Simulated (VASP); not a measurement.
A run of VASP 6.6.1:

The input INCAR:

```
SYSTEM = KMgF3
PREC = Accurate ; ENCUT = 520
EDIFF = 1E-6 ; ISMEAR = 0
SIGMA = 0.02 ; LREAL = .FALSE.
LASPH = .TRUE. ; NELM = 80
ALGO = Normal ; ISIF = 2
LWAVE = .FALSE. ; LCHARG = .TRUE.
GGA = PS ; LELF = .TRUE.
LVHAR = .TRUE. ; NBANDS = 24
```

File KPOINTS:

```
regular mesh
0
G
  6 6 6
  0 0 0
```

File POSCAR:

```
KMgF3
1.0
    3.9313849712      0.0000000000      0.0000000000
    0.0000000000      3.9313849712      0.0000000000
    0.0000000000      0.0000000000      4.0271750618
K Mg F
1 1 3
Direct
    0.5000000000      0.5000000000      0.5000000000
    0.0000000000      0.0000000000      0.0000000000
    0.0000000000      0.5000000000      0.0000000000
    0.0000000000      0.0000000000      0.5000000000
    0.5000000000      0.0000000000      0.0000000000
```

Potentials or basis: VASP PAW PBE potentials, release 64 (K_sv, Mg, F).

Command:

```console
$ cat potpaw_PBE.64/K_sv/POTCAR potpaw_PBE.64/Mg/POTCAR potpaw_PBE.64/F/POTCAR > POTCAR
$ mpirun -np 1 vasp_std > vasp.out
```

Hardware: 1 thread of Oxide Virtual Turin-like Processor, on a shared host.

**Question.** Estimate the wall time of this run.

**Answer.** Run time: 74 s on 1 thread of Oxide Virtual Turin-like Processor, on a shared host, peak memory 0.17 GiB. Counts: scf iterations 13, k points 40.
